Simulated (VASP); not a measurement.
Wanted: the native input for a VASP 6.6.1 run.

- Task: single point
- Functional: LDA
- Potentials or basis: VASP PAW LDA potentials, release 64 (Zr_sv, S)
- Cutoff: 520 eV
- k mesh: 16 × 16 × 16
- Occupations: gaussian, width 0.15 eV
- Spin: collinear spin
- Starting moments: [0.6, 0.0] μB
- Fixed moment: 0.6 μB
- Dipole correction: no
- Further INCAR settings: ALGO = Normal; EDIFF = 1e-07; NBANDS = 20

The structure of ZrS lies in POSCAR:

```
ZrS
1.0
    0.0000000000      2.5671447275      2.5671447275
    2.5671447275      0.0000000000      2.5671447275
    2.5671447275      2.5671447275      0.0000000000
Zr S
1 1
Direct
    0.0000000000      0.0000000000      0.0000000000
    0.5000000000      0.5000000000      0.5000000000
```

One way to write it, as run:

INCAR

```
PREC = Accurate
ENCUT = 520
EDIFF = 1E-7
ISMEAR = 0
SIGMA = 0.15
LREAL = False
LASPH = True
NELM = 150
ALGO = Normal
ISIF = 2
LWAVE = False
LCHARG = True
ISPIN = 2
MAGMOM = 0.6 0
LORBIT = 11
NUPDOWN = 0.6
LMAXMIX = 4
GGA = CA
LELF = True
LVHAR = True
NBANDS = 20
```

KPOINTS

```
Automatic mesh
0
Gamma
  16 16 16
```

Potentials or basis: VASP PAW LDA potentials, release 64 (Zr_sv, S).

Run with:

```sh
$ cat potpaw_LDA.64/Zr_sv/POTCAR potpaw_LDA.64/S/POTCAR > POTCAR
$ mpirun -np 1 vasp_std > vasp.out
```

Results of the run:

| Property | Result |
| --- | --- |
| Pressure | 1.2 GPa |
| Net moment | 0.60 μB per cell |
| Site moments | Zr +0.35; S +0.03 μB |
| Valence electrons inside the program's atomic spheres | Zr 9.92; S 3.79 |

Caveat: the total moment is fixed, so each spin has its own Fermi level and the state may be an excited one.

Wall time 84 s on 1 thread of AMD EPYC 9R45 96-Core Processor (Zen 5), with other jobs on the host, peak memory 0.23 GiB.
